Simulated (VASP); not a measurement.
MgO: vibrations by perturbation theory with PBEsol

The system is MgO.

```
Mg O
1.0
     0.00000    2.09299    2.09299
     2.09299    0.00000    2.09299
     2.09299    2.09299    0.00000
Mg O
1 1
Cartesian
  0.0000 0.0000 0.0000
  2.0930 2.0930 2.0930
```

```yaml
Program: VASP 6.6.1
Task: vibrations by perturbation theory
Functional: PBEsol
Potentials_or_basis: VASP PAW PBE potentials, release 64 (Mg, O)
Cutoff: 600 eV
k_mesh: 10 × 10 × 10
Occupations: gaussian, width 0.01 eV
Spin: no spin polarisation
Dipole_correction: no
Further_INCAR_settings: ALGO = Normal; EDIFF = 1e-08; NBANDS = 11; IBRION = 8; NSW = 1
```

* Electronic dielectric tensor (diagonal): 3.14
* Born charges (mean of the diagonal): Mg +1.96; O -1.96 e
* Highest phonon frequency at Γ, LO-TO splitting left out: 409 cm⁻¹

Phonon frequencies in cm⁻¹ (negative: imaginary):
```csv
q point,frequencies
"(0.000, 0.000, 0.000)",0 0 0 409 409 409
```

Electronic dielectric tensor:
```
3.14 0.00 0.00
0.00 3.14 0.00
0.00 0.00 3.14
```

Born effective charge tensors (e):
atom 1, Mg
```
1.96 0.00 0.00
0.00 1.96 0.00
0.00 0.00 1.96
```
atom 2, O
```
-1.96  0.00  0.00
 0.00 -1.96  0.00
 0.00  0.00 -1.96
```

Wall time 100 s on 1 thread of Intel Xeon 8481C (shared host), peak memory 0.21 GiB.

Caveat: the cell stands under pressure or tension, which shifts response properties.
